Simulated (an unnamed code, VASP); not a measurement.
Two plane-wave programs on NbC

INCAR

```
ALGO = Normal ; EDIFF = 1E-6
ENCUT = 600 ; GGA = PE
GGA_COMPAT = False ; ISIF = 2
ISMEAR = 0 ; LASPH = True
LCHARG = False ; LMAXMIX = 4
LNONCOLLINEAR = True ; LORBIT = 11
LORBMOM = True ; LREAL = False
LSORBIT = True ; LWAVE = False
MAGMOM = 0 0 0 0 0 0 ; NBANDS = 29
NELM = 200 ; PREC = Accurate
SIGMA = 0.05
```

The input KPOINTS:

```
k-points
0
Gamma
  14 14 14
```

File POSCAR:

```
NbC
1.0
    0.0000000000      2.2424845985      2.2424845985
    2.2424845985      0.0000000000      2.2424845985
    2.2424845985      2.2424845985      0.0000000000
Nb C
1 1
Direct
    0.0000000000      0.0000000000      0.0000000000
    0.5000000000      0.5000000000      0.5000000000
```

Input for the unnamed code:

```yaml
crystal:
  lattice:
    - [0.0, 2.2424845985, 2.2424845985]
    - [2.2424845985, 0.0, 2.2424845985]
    - [2.2424845985, 2.2424845985, 0.0]
  atoms:
    - { symbol: Nb, position: [0.0, 0.0, 0.0] }
    - { symbol: C, position: [0.5, 0.5, 0.5] }
basis:
  ecutwfc: 420
  ecutrho_ratio: 4
kpoints:
  mp_grid: { grid: [14, 14, 14] }
hamiltonian:
  xc: pbe
scf:
  occupations: { method: gaussian, width: 0.05 }
  lower_state_search: standard
  n_extra_bands: 16
output:
  forces: true
  stress: true
  write_density: true
  write_potential: true
  elf: true
  volumetric_format: npy
magnetization:
  noncollinear: true
  spin_orbit: true
```

Alike in both runs: task single point; functional PBE; k mesh 14 × 14 × 14; occupations gaussian, width 0.05 eV; non-collinear spin, spin-orbit coupling.

|  | VASP | unnamed code |
| --- | --- | --- |
| version | VASP 6.6.1 | unnamed code |
| potentials or method | VASP PAW PBE potentials, release 64 (Nb_sv, C) | plane waves, PAW |
| plane-wave cutoff (eV) | 600 | 420 |
| valence electrons in the cell | 17 | 17 |

|  | VASP | unnamed code | unnamed code less VASP |
| --- | --- | --- | --- |
| pressure (GPa) | -0.5 | 0.0 | +0.55 |

Run times:

- unnamed code: 7.2 s of wall time on 4 threads of an Arm Neoverse V1, started by `dft run input.yaml --threads 4 --pin off --max-ram 7168MiB --backend cpu --events-out ev --progress --plain --runs-dir out`.

Each run was timed once on a shared host, so it is rough. A time includes anything else that the run computed. The unnamed code was a development build.
